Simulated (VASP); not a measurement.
A run of VASP 6.6.1 is set up as follows.

File INCAR:

```
SYSTEM = AlRu
ALGO = Normal
EDIFF = 1E-6
ENCUT = 500
GGA = PE
GGA_COMPAT = .False.
ISIF = 2
ISMEAR = -1
IVDW = 13
LASPH = .True.
LCHARG = .False.
LREAL = .False.
LWAVE = .False.
NBANDS = 16
NELM = 120
PREC = Accurate
SIGMA = 0.05
```

KPOINTS

```
k-points
0
Gamma
  9 9 9
  0 0 0
```

File POSCAR:

```
AlRu
1.0
    2.9780776555      0.0000000000      0.0000000000
    0.0000000000      2.9780776555      0.0000000000
    0.0000000000      0.0000000000      2.9780776555
Ru Al
1 1
Direct
    0.5000000000      0.5000000000      0.5000000000
    0.0000000000      0.0000000000      0.0000000000
```

Potentials or basis: VASP PAW PBE potentials, release 64 (Ru_pv, Al).

Launch:

```sh
$ cat potpaw_PBE.64/Ru_pv/POTCAR potpaw_PBE.64/Al/POTCAR > POTCAR
$ mpirun -np 1 vasp_std > vasp.out
```

Task: Predict the pressure.

Result: -0.1 GPa.

Task: Predict the band gap on the k mesh.

Result: Zero (an odd number of electrons rules out a gap without spin polarisation).

Task: What does it give for the dispersion energy per atom?

Result: -0.480 eV.

The PBE+D4 single point behind this (2 atoms in its input) took 9.6 s of wall time on one MPI rank of Intel Xeon 8259CL. The host was shared, so the time is rough.
